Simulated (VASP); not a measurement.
Write the native input for VASP 6.6.1 that does the following.

| Item | Value |
| --- | --- |
| Task | G0W0 quasiparticle levels |
| Functional | PBE |
| Potentials or basis | VASP PAW PBE potentials, release 64 (Ti_sv_GW, O_GW) |
| Cutoff | 500 eV |
| k mesh | 6 × 6 × 6 |
| Occupations | gaussian, width 0.01 eV |
| Spin | no spin polarisation |
| Dipole correction | no |
| GW scheme | G0W0 |
| GW iterations | 1 |
| Cutoff of the response function | 120 |
| Frequency points | 96 |
| Empty bands | 82 |
| Further INCAR settings | ALGO = EVGW0; EDIFF = 1e-08; NBANDS = 94 |

Crystal: TiO2.

```
Ti O
1.0
     0.00000    2.39683    2.39683
     2.39683    0.00000    2.39683
     2.39683    2.39683    0.00000
Ti O
1 2
Direct
  0.00000 0.00000 0.00000
  0.75000 0.75000 0.75000
  0.25000 0.25000 0.25000
```

The input as run:

POSCAR

```
TiO2
1.0
    0.0000000000      2.3968295068      2.3968295068
    2.3968295068      0.0000000000      2.3968295068
    2.3968295068      2.3968295068      0.0000000000
Ti O
1 2
Direct
    0.0000000000      0.0000000000      0.0000000000
    0.7500000000      0.7500000000      0.7500000000
    0.2500000000      0.2500000000      0.2500000000
```

INCAR.step1

```
  ALGO = Normal
  EDIFF = 1E-8
  ENCUT = 500
  GGA = PE
  ISMEAR = 0
  LASPH = True
  LCHARG = False
  LREAL = False
  LWAVE = True
  NELM = 60
  PREC = Accurate
  SIGMA = 0.01
```

INCAR.step2

```
  ALGO = Exact
  EDIFF = 1E-8
  ENCUT = 500
  GGA = PE
  ISMEAR = 0
  ISTART = 1
  LASPH = True
  LCHARG = False
  LOPTICS = True
  LREAL = False
  LWAVE = True
  NBANDS = 94
  NELM = 1
  PREC = Accurate
  SIGMA = 0.01
```

INCAR.step3

```
  ALGO = EVGW0
  EDIFF = 1E-8
  ENCUT = 500
  ENCUTGW = 120.0
  GGA = PE
  ISMEAR = 0
  ISTART = 1
  LASPH = True
  LCHARG = False
  LREAL = False
  LWAVE = False
  NBANDS = 94
  NBANDSGW = 20
  NELMGW = 1
  NOMEGA = 96
  OMEGAMAX = 20
  PREC = Accurate
  PRECFOCK = Fast
  SIGMA = 0.01
```

KPOINTS

```
k-points
0
Gamma
  6 6 6
```

Potentials or basis: VASP PAW PBE potentials, release 64 (Ti_sv_GW, O_GW).

The run is started by

```console
$ cat potpaw_PBE.64/Ti_sv_GW/POTCAR potpaw_PBE.64/O_GW/POTCAR > POTCAR
$ cp INCAR.step1 INCAR
$ mpirun -np 1 vasp_std > vasp.out
$ cp INCAR.step2 INCAR
$ mpirun -np 1 vasp_std > vasp.out
$ cp INCAR.step3 INCAR
$ mpirun -np 1 vasp_std > vasp.out
```

Results of the run:

| Property | Result |
| --- | --- |
| Quasiparticle gap | 2.24 eV |
| Least direct quasiparticle gap | 2.94 eV |
| Band gap of the starting levels on the mesh | 1.14 eV |
| Least direct gap of the starting levels on the mesh | 1.86 eV |

Caveat: the k points lie up to 0.38 Å⁻¹ apart; bands, screening cutoff and mesh are small and nothing is extrapolated, so the quasiparticle values aren't converged.

Wall time 26 min on 1 thread of Intel Xeon 8259CL, with other jobs on the host, peak memory 0.56 GiB.
